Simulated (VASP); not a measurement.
# ZrO2 (Pca2_1) in VASP: notebook

The runs below take ZrO2 through electric field gradients, with PBE, r2SCAN.

Program: VASP 6.6.1. These are calculated values, not measurements. Logs are shortened: lines on timing, memory, paths and dates and some standing lists are left out, and cuts for length are marked.

### 1 The cell of the first run

Symmetry: Pca2_1, No. 29, orthorhombic system. The conventional cell has a = 5.283 Å, b = 5.075 Å, c = 5.101 Å, α = 90.00°, β = 90.00°, γ = 90.00°. Within 2.7 Å of Zr (site symmetry 1) lie 7 O at 2.04 to 2.27 Å. Within 2.8 Å of O (site symmetry 1) lie 4 Zr at 2.13 to 2.27 Å and 5 O at 2.54 to 2.67 Å. Within 2.7 Å of O (site symmetry 1) lie 3 Zr at 2.04 to 2.16 Å and 1 O at 2.54 Å.

### 2 Electric field gradients, PBE

The input, INCAR:

```
ALGO     = Normal         # electronic algorithm
EDIFF    = 1E-8           # SCF threshold, eV
ENCUT    = 520            # plane-wave cutoff, eV
GGA      = PE             # functional
ISIF     = 2              # what is computed and relaxed
ISMEAR   = -1             # smearing method
LASPH    = True           # aspherical terms in the spheres
LCHARG   = False          # write CHGCAR
LEFG     = True         
LREAL    = False          # projectors in reciprocal space
LWAVE    = False          # write WAVECAR
NBANDS   = 60             # bands
NELM     = 100            # most SCF steps
PREC     = Accurate       # precision mode
SIGMA    = 0.02           # smearing width, eV
```

The input, KPOINTS:

```
k-points
0
Gamma
  4 4 4
```

The input, POSCAR:

```
ZrO2
1.0
    5.2834025400      0.0000000000      0.0000000000
    0.0000000000      5.0746664800      0.0000000000
    0.0000000000      0.0000000000      5.1011080300
Zr O
4 8
Direct
    0.0302740600      0.7335374500      0.7490553700
    0.5302740600      0.2664625500      0.7490553700
    0.9697259400      0.2664625500      0.2490553700
    0.4697259400      0.7335374500      0.2490553700
    0.2298769000      0.4632981100      0.5008350400
    0.3650308500      0.9326396500      0.6061105800
    0.8650308500      0.0673603500      0.6061105800
    0.7298769000      0.5367018900      0.5008350400
    0.1349691500      0.9326396500      0.1061105800
    0.7701231000      0.5367018900      0.0008350400
    0.6349691500      0.0673603500      0.1061105800
    0.2701231000      0.4632981100      0.0008350400
```

Potentials or basis: VASP PAW PBE potentials, release 64 (Zr_sv, O).

On the command line:

```sh
$ cat potpaw_PBE.64/Zr_sv/POTCAR potpaw_PBE.64/O/POTCAR > POTCAR
$ mpirun -np 1 vasp_std > vasp.out
```

OUTCAR:

```text
EDIFF = 1E-8
   ENCUT = 520
   GGA = PE
   ISIF = 2
   ISMEAR = -1
   LASPH = True
   LREAL = False
   NELM = 100
   PREC = Accurate

 ion  position               nearest neighbor table
   1  0.030  0.734  0.749-   7 2.04  10 2.13   5 2.14   9 2.16   6 2.16   8 2.26  12 2.27   4 3.45
                             4 3.45   3 3.50   3 3.50   2 3.55   2 3.55   3 3.73   3 3.73   2 3.78
   2  0.530  0.266  0.749-   6 2.04  12 2.13   8 2.14  11 2.16   7 2.16   5 2.26  10 2.27   3 3.45
                             3 3.45   4 3.50   4 3.50   1 3.55   1 3.55   4 3.73   4 3.73   1 3.78
   3  0.970  0.266  0.249-   9 2.04   5 2.13  10 2.14   7 2.16  11 2.16  12 2.26   8 2.27   2 3.45
                             2 3.45   1 3.50   1 3.50   4 3.55   4 3.55   1 3.73   1 3.73   4 3.78
   4  0.470  0.734  0.249-  11 2.04   8 2.13  12 2.14   6 2.16   9 2.16  10 2.26   5 2.27   1 3.45
                             1 3.45   2 3.50   2 3.50   3 3.55   3 3.55   2 3.73   2 3.73   3 3.78
   5  0.230  0.463  0.501-   3 2.13   1 2.14   2 2.26   4 2.27
   6  0.365  0.933  0.606-   2 2.04   4 2.16   1 2.16
   7  0.865  0.067  0.606-   1 2.04   3 2.16   2 2.16
   8  0.730  0.537  0.501-   4 2.13   2 2.14   1 2.26   3 2.27
   9  0.135  0.933  0.106-   3 2.04   1 2.16   4 2.16
  10  0.770  0.537  0.001-   1 2.13   3 2.14   4 2.26   2 2.27
  11  0.635  0.067  0.106-   4 2.04   2 2.16   3 2.16
  12  0.270  0.463  0.001-   2 2.13   4 2.14   3 2.26   1 2.27

  LATTYP: Found a simple orthorhombic cell.
 ALAT       =     5.0746664800
 B/A-ratio  =     1.0052105001
 C/A-ratio  =     1.0411329613

  Lattice vectors:

 A1 = (   0.0000000000,   5.0746664800,   0.0000000000)
 A2 = (   0.0000000000,   0.0000000000,   5.1011080300)
 A3 = (   5.2834025400,   0.0000000000,   0.0000000000)

Analysis of symmetry for initial positions (statically):
=====================================================================
 Subroutine PRICEL returns:
 Original cell was already a primitive cell.

 Routine SETGRP: Setting up the symmetry group for a
 simple orthorhombic supercell.

 Subroutine GETGRP returns: Found  4 space group operations
 (whereof  1 operations were pure point group operations)
 out of a pool of  8 trial point group operations.

The static configuration has the point symmetry C_1 .
 The point group associated with its full space group is C_2v.

Analysis of symmetry for dynamics (positions and initial velocities):
=====================================================================
 Subroutine PRICEL returns:
 Original cell was already a primitive cell.

[... 1714 lines left out ...]
     0.000000000  0.000000000  5.101108030     0.000000000  0.000000000  0.196035840

 POSITION                                       TOTAL-FORCE (eV/Angst)
 -----------------------------------------------------------------------------------
      0.15995      3.72246      3.82101         0.012877      0.001977     -0.039582
      2.80165      1.35221      3.82101         0.012877     -0.001977     -0.039582
      5.12345      1.35221      1.27046        -0.012877     -0.001977     -0.039582
      2.48175      3.72246      1.27046        -0.012877      0.001977     -0.039582
      1.21453      2.35108      2.55481        -0.001879     -0.011757      0.023915
      1.92860      4.73284      3.09184         0.016506     -0.006481      0.015667
      4.57031      0.34183      3.09184         0.016506      0.006481      0.015667
      3.85623      2.72358      2.55481        -0.001879      0.011757      0.023915
      0.71310      4.73284      0.54128        -0.016506     -0.006481      0.015667
      4.06887      2.72358      0.00426         0.001879      0.011757      0.023915
      3.35480      0.34183      0.54128        -0.016506      0.006481      0.015667
      1.42717      2.35108      0.00426         0.001879     -0.011757      0.023915
 -----------------------------------------------------------------------------------
    total drift:                               -0.000000      0.000000     -0.000591

  FREE ENERGIE OF THE ION-ELECTRON SYSTEM (eV)
  ---------------------------------------------------
  free  energy   TOTEN  =      -114.8005106864 eV

  energy  without entropy=     -114.8005106864  energy(sigma->0) =     -114.80051069

 Electric field gradients (V/A^2)
---------------------------------------------------------------------
 ion       V_xx      V_yy      V_zz      V_xy      V_xz      V_yz
---------------------------------------------------------------------
   1       4.434   -33.143    28.708    -1.440     9.441    22.733
   2       4.434   -33.143    28.708     1.440     9.441   -22.733
   3       4.434   -33.143    28.708    -1.440    -9.441   -22.733
   4       4.434   -33.143    28.708     1.440    -9.441    22.733
   5       3.489     5.979    -9.469   -13.748     5.350    -4.833
   6      -7.874    -9.562    17.437    12.772    -8.495     4.545
   7      -7.874    -9.562    17.437   -12.772    -8.495    -4.545
   8       3.489     5.979    -9.469    13.748     5.350     4.833
   9      -7.874    -9.562    17.437   -12.772     8.495     4.545
  10       3.489     5.979    -9.469   -13.748    -5.350     4.833
  11      -7.874    -9.562    17.437    12.772     8.495    -4.545
  12       3.489     5.979    -9.469    13.748    -5.350    -4.833
---------------------------------------------------------------------

 Electric field gradients after diagonalization (V/A^2)
 (convention: |V_zz| > |V_xx| > |V_yy|)
----------------------------------------------------------------------
 ion       V_xx      V_yy      V_zz     asymmetry (V_yy - V_xx)/ V_zz
----------------------------------------------------------------------
   1      38.323     2.694   -41.017       0.869
   2      38.323     2.694   -41.017       0.869
   3      38.323     2.694   -41.017       0.869
   4      38.323     2.694   -41.017       0.869
   5     -11.394    -8.877    20.271       0.124
   6      20.040     3.525   -23.566       0.701
   7      20.040     3.525   -23.566       0.701
   8     -11.394    -8.877    20.271       0.124
   9      20.040     3.525   -23.566       0.701
  10     -11.394    -8.877    20.271       0.124
  11      20.040     3.525   -23.566       0.701
  12     -11.394    -8.877    20.271       0.124
----------------------------------------------------------------------

           NMR quadrupolar parameters

 Cq : quadrupolar parameter    Cq=e*Q*V_zz/h
 eta: asymmetry parameters     (V_yy - V_xx)/ V_zz
 Q  : nuclear electric quadrupole moment in mb (millibarn)
----------------------------------------------------------------------
 ion       Cq(MHz)       eta       Q (mb)
----------------------------------------------------------------------
   1      -0.099       0.869       1.000
   2      -0.099       0.869       1.000
   3      -0.099       0.869       1.000
   4      -0.099       0.869       1.000
   5       0.049       0.124       1.000
   6      -0.057       0.701       1.000
   7      -0.057       0.701       1.000
   8       0.049       0.124       1.000
   9      -0.057       0.701       1.000
  10       0.049       0.124       1.000
  11      -0.057       0.701       1.000
  12       0.049       0.124       1.000
----------------------------------------------------------------------
```

OSZICAR:

```text
N       E                     dE             d eps       ncg     rms          rms(c)
DAV:   1     0.940680385697E+03    0.94068E+03   -0.54037E+04  3240   0.164E+03
DAV:   2    -0.572847482853E+02   -0.99797E+03   -0.95866E+03  3904   0.462E+02
DAV:   3    -0.133292324540E+03   -0.76008E+02   -0.75565E+02  4340   0.121E+02
DAV:   4    -0.138718985731E+03   -0.54267E+01   -0.54217E+01  5152   0.257E+01
[... 10 lines left out ...]
DAV:  15    -0.114800510627E+03   -0.12048E-05   -0.25596E-06  4304   0.752E-03    0.225E-03
DAV:  16    -0.114800510801E+03   -0.17396E-06   -0.46374E-07  4800   0.336E-03    0.165E-03
DAV:  17    -0.114800510654E+03    0.14729E-06   -0.66366E-08  3800   0.141E-03    0.244E-04
DAV:  18    -0.114800510677E+03   -0.23421E-07   -0.67470E-09  2020   0.401E-04    0.118E-04
DAV:  19    -0.114800510686E+03   -0.89840E-08   -0.18728E-09  1944   0.186E-04
   1 F= -.11480051E+03 E0= -.11480051E+03  d E =-.121749E-13
```

It took 2.6 min on 1 thread of Intel Xeon 6975P-C (Granite Rapids), shared host; peak memory 0.32 GiB.

Results:

```
Free energy            : -114.8005 eV
Pressure               : 3.9 GPa
Largest force          : 0.042 eV/Å
Band gap on the k mesh : 3.88 eV, indirect (least direct gap 4.00 eV)
```

Forces in eV/Å, atoms in the order of the input:
```
Zr   0.013  0.002 -0.040
Zr   0.013 -0.002 -0.040
Zr  -0.013 -0.002 -0.040
Zr  -0.013  0.002 -0.040
O   -0.002 -0.012  0.024
O    0.017 -0.006  0.016
O    0.017  0.006  0.016
O   -0.002  0.012  0.024
O   -0.017 -0.006  0.016
O    0.002  0.012  0.024
O   -0.017  0.006  0.016
O    0.002 -0.012  0.024
```

Electric field gradients, principal values (V/Å²):
```csv
atom,least,middle,greatest (by size)
1 Zr,2.694,38.323,-41.017
2 Zr,2.694,38.323,-41.017
3 Zr,2.694,38.323,-41.017
4 Zr,2.694,38.323,-41.017
5 O,-8.877,-11.394,20.271
6 O,3.525,20.040,-23.566
7 O,3.525,20.040,-23.566
8 O,-8.877,-11.394,20.271
9 O,3.525,20.040,-23.566
10 O,-8.877,-11.394,20.271
11 O,3.525,20.040,-23.566
12 O,-8.877,-11.394,20.271
```

Caveat: without QUAD_EFG the Cq values of the log hold for a quadrupole moment of 1 mb, not for the nuclei. A k mesh can miss the band edges.

### 3 Electric field gradients, r2SCAN

POSCAR is that of step 2.

The input, INCAR.step1:

```
SYSTEM = ZrO2
PREC = Accurate
ENCUT = 520
ISMEAR = -1
SIGMA = 0.02
LREAL = .FALSE.
LASPH = .TRUE.
NELM = 100
NBANDS = 60
GGA = PE
ALGO = Normal
EDIFF = 1E-4
LWAVE = .TRUE.
LCHARG = .FALSE.
```

The input, INCAR.step2:

```
SYSTEM = ZrO2
PREC = Accurate
ENCUT = 520
EDIFF = 1E-8
ISMEAR = -1
SIGMA = 0.02
LREAL = .FALSE.
LASPH = .TRUE.
NELM = 100
ALGO = Normal
ISIF = 2
LWAVE = .FALSE.
LCHARG = .FALSE.
METAGGA = R2SCAN
LMIXTAU = .TRUE.
LEFG = .TRUE.
NBANDS = 60
ISTART = 1
```

The input, KPOINTS:

```
regular mesh
0
G
  4 4 4
  0 0 0
```

Potentials or basis: VASP PAW PBE potentials, release 64 (Zr_sv, O).

On the command line:

```sh
$ cat potpaw_PBE.64/Zr_sv/POTCAR potpaw_PBE.64/O/POTCAR > POTCAR
$ cp INCAR.step1 INCAR
$ mpirun -np 1 vasp_std > vasp.out
$ cp INCAR.step2 INCAR
$ mpirun -np 1 vasp_std > vasp.out
```

OUTCAR:

```text
SYSTEM = ZrO2
   PREC = Accurate
   ENCUT = 520
   EDIFF = 1E-8
   ISMEAR = -1
   LREAL = .FALSE.
   LASPH = .TRUE.
   NELM = 100
   ISIF = 2
   METAGGA = R2SCAN
   ISTART = 1

 ion  position               nearest neighbor table
   1  0.030  0.734  0.749-   7 2.04  10 2.13   5 2.14   9 2.16   6 2.16   8 2.26  12 2.27   4 3.45
                             4 3.45   3 3.50   3 3.50   2 3.55   2 3.55   3 3.73   3 3.73   2 3.78
   2  0.530  0.266  0.749-   6 2.04  12 2.13   8 2.14  11 2.16   7 2.16   5 2.26  10 2.27   3 3.45
                             3 3.45   4 3.50   4 3.50   1 3.55   1 3.55   4 3.73   4 3.73   1 3.78
   3  0.970  0.266  0.249-   9 2.04   5 2.13  10 2.14   7 2.16  11 2.16  12 2.26   8 2.27   2 3.45
                             2 3.45   1 3.50   1 3.50   4 3.55   4 3.55   1 3.73   1 3.73   4 3.78
   4  0.470  0.734  0.249-  11 2.04   8 2.13  12 2.14   6 2.16   9 2.16  10 2.26   5 2.27   1 3.45
                             1 3.45   2 3.50   2 3.50   3 3.55   3 3.55   2 3.73   2 3.73   3 3.78
   5  0.230  0.463  0.501-   3 2.13   1 2.14   2 2.26   4 2.27
   6  0.365  0.933  0.606-   2 2.04   4 2.16   1 2.16
   7  0.865  0.067  0.606-   1 2.04   3 2.16   2 2.16
   8  0.730  0.537  0.501-   4 2.13   2 2.14   1 2.26   3 2.27
   9  0.135  0.933  0.106-   3 2.04   1 2.16   4 2.16
  10  0.770  0.537  0.001-   1 2.13   3 2.14   4 2.26   2 2.27
  11  0.635  0.067  0.106-   4 2.04   2 2.16   3 2.16
  12  0.270  0.463  0.001-   2 2.13   4 2.14   3 2.26   1 2.27

  LATTYP: Found a simple orthorhombic cell.
 ALAT       =     5.0746664800
 B/A-ratio  =     1.0052105001
 C/A-ratio  =     1.0411329613

[... 1776 lines left out ...]
   8       3.593     6.646   -10.239    14.846     5.202     4.752
   9      -8.561    -9.813    18.374   -12.931     8.787     4.205
  10       3.593     6.646   -10.239   -14.846    -5.202     4.752
  11      -8.561    -9.813    18.374    12.931     8.787    -4.205
  12       3.593     6.646   -10.239    14.846    -5.202    -4.752
---------------------------------------------------------------------

 Electric field gradients after diagonalization (V/A^2)
 (convention: |V_zz| > |V_xx| > |V_yy|)
----------------------------------------------------------------------
 ion       V_xx      V_yy      V_zz     asymmetry (V_yy - V_xx)/ V_zz
----------------------------------------------------------------------
   1      38.540     2.618   -41.157       0.873
   2      38.540     2.618   -41.157       0.873
   3      38.540     2.618   -41.157       0.873
   4      38.540     2.618   -41.157       0.873
   5     -11.985    -9.604    21.590       0.110
   6      20.992     3.113   -24.105       0.742
   7      20.992     3.113   -24.105       0.742
   8     -11.985    -9.604    21.590       0.110
   9      20.992     3.113   -24.105       0.742
  10     -11.985    -9.604    21.590       0.110
  11      20.992     3.113   -24.105       0.742
  12     -11.985    -9.604    21.590       0.110
----------------------------------------------------------------------

           NMR quadrupolar parameters

 Cq : quadrupolar parameter    Cq=e*Q*V_zz/h
 eta: asymmetry parameters     (V_yy - V_xx)/ V_zz
 Q  : nuclear electric quadrupole moment in mb (millibarn)
----------------------------------------------------------------------
 ion       Cq(MHz)       eta       Q (mb)
----------------------------------------------------------------------
   1      -0.100       0.873       1.000
   2      -0.100       0.873       1.000
   3      -0.100       0.873       1.000
   4      -0.100       0.873       1.000
   5       0.052       0.110       1.000
   6      -0.058       0.742       1.000
   7      -0.058       0.742       1.000
   8       0.052       0.110       1.000
   9      -0.058       0.742       1.000
  10       0.052       0.110       1.000
  11      -0.058       0.742       1.000
  12       0.052       0.110       1.000
----------------------------------------------------------------------
```

OUTCAR.step1:

```text
SYSTEM = ZrO2
   PREC = Accurate
   ENCUT = 520
   ISMEAR = -1
   LREAL = .FALSE.
   LASPH = .TRUE.
   NELM = 100
[... 1779 lines left out ...]
      4.06887      2.72358      0.00426         0.000960      0.011519      0.023162
      3.35480      0.34183      0.54128        -0.016223      0.007793      0.014701
      1.42717      2.35108      0.00426         0.000960     -0.011519      0.023162
 -----------------------------------------------------------------------------------
    total drift:                               -0.000000      0.000000      0.004504

  FREE ENERGIE OF THE ION-ELECTRON SYSTEM (eV)
  ---------------------------------------------------
  free  energy   TOTEN  =      -114.8005500257 eV

  energy  without entropy=     -114.8005500257  energy(sigma->0) =     -114.80055003
```

OSZICAR.step1:

```text
N       E                     dE             d eps       ncg     rms          rms(c)
DAV:   1     0.940680385697E+03    0.94068E+03   -0.54037E+04  3240   0.164E+03
DAV:   2    -0.572847482853E+02   -0.99797E+03   -0.95866E+03  3904   0.462E+02
DAV:   3    -0.133292324540E+03   -0.76008E+02   -0.75565E+02  4340   0.121E+02
DAV:   4    -0.138718985731E+03   -0.54267E+01   -0.54217E+01  5152   0.257E+01
DAV:   5    -0.138948623068E+03   -0.22964E+00   -0.22962E+00  4160   0.423E+00    0.513E+01
DAV:   6    -0.114642065768E+03    0.24307E+02   -0.12530E+02  4108   0.504E+01    0.211E+01
DAV:   7    -0.114835518755E+03   -0.19345E+00   -0.90820E+00  4512   0.120E+01    0.125E+01
DAV:   8    -0.114810829153E+03    0.24690E-01   -0.99103E-01  3664   0.488E+00    0.123E+00
DAV:   9    -0.114798120077E+03    0.12709E-01   -0.22324E-01  4120   0.177E+00    0.812E-01
DAV:  10    -0.114799823169E+03   -0.17031E-02   -0.32993E-02  3844   0.977E-01    0.380E-01
DAV:  11    -0.114800505517E+03   -0.68235E-03   -0.32090E-03  4104   0.288E-01    0.617E-02
DAV:  12    -0.114800550026E+03   -0.44509E-04   -0.84875E-04  3232   0.126E-01
   1 F= -.11480055E+03 E0= -.11480055E+03  d E =-.400299E-10
```

Run time: 6.7 min. Hardware: 1 thread of Intel Xeon 6975P-C (Granite Rapids), shared host; peak memory 0.34 GiB.

What came out:

| Quantity | Value |
| --- | --- |
| Free energy | -183.8912 eV |
| Pressure | 0.3 GPa |
| Largest force | 0.015 eV/Å |
| Band gap on the k mesh | 4.39 eV, indirect (least direct gap 4.51 eV) |

Forces in eV/Å, atoms in the order of the input:
```
Zr   0.009  0.005 -0.006
Zr   0.009 -0.005 -0.006
Zr  -0.009 -0.005 -0.006
Zr  -0.009  0.005 -0.006
O   -0.003  0.014 -0.004
O    0.006 -0.010  0.010
O    0.006  0.010  0.010
O   -0.003 -0.014 -0.004
O   -0.006 -0.010  0.010
O    0.003 -0.014 -0.004
O   -0.006  0.010  0.010
O    0.003  0.014 -0.004
```

Stress tensor (GPa, compression positive):
```
0.32 0.00 0.00
0.00 0.28 0.00
0.00 0.00 0.18
```

Levels at points of the mesh, in eV from the valence-band top:
```tsv
k point	band 44	band 45	band 46	band 47	band 48	band 49	band 50	band 51	band 52	band 53
(0.00, 0.00, 0.00)	-0.92	-0.78	-0.28	-0.12	0.00	4.90	4.92	5.13	5.42	5.46
(0.50, 0.00, 0.00)	-0.79	-0.66	-0.66	-0.43	-0.43	5.06	5.06	5.40	5.40	5.58
(0.00, 0.50, 0.00)	-0.85	-0.75	-0.42	-0.18	-0.12	4.39	4.80	4.91	5.41	5.53
(0.50, 0.50, 0.00)	-1.01	-0.72	-0.72	-0.47	-0.47	4.69	4.69	4.95	4.95	5.46
(0.00, 0.00, 0.50)	-0.87	-0.37	-0.37	-0.26	-0.26	4.53	4.53	5.07	5.07	5.93
(0.50, 0.00, 0.50)	-1.40	-0.70	-0.70	-0.70	-0.70	5.00	5.00	5.00	5.00	5.93
(0.00, 0.50, 0.50)	-1.46	-0.94	-0.94	-0.37	-0.37	4.47	4.47	4.75	4.75	5.73
(0.50, 0.50, 0.50)	-1.45	-0.84	-0.84	-0.84	-0.84	4.58	4.58	4.58	4.58	5.59
```

Electric field gradients, principal values (V/Å²):
```
atom   least   middle  greatest (by size)
1 Zr   2.618   38.540             -41.157
2 Zr   2.618   38.540             -41.157
3 Zr   2.618   38.540             -41.157
4 Zr   2.618   38.540             -41.157
 5 O  -9.604  -11.985              21.590
 6 O   3.113   20.992             -24.105
 7 O   3.113   20.992             -24.105
 8 O  -9.604  -11.985              21.590
 9 O   3.113   20.992             -24.105
10 O  -9.604  -11.985              21.590
11 O   3.113   20.992             -24.105
12 O  -9.604  -11.985              21.590
```

Caveat: without QUAD_EFG the Cq values of the log hold for a quadrupole moment of 1 mb, not for the nuclei; the PAW data sets were made with another functional, which shifts forces and pressure a little. A k mesh can miss the band edges.
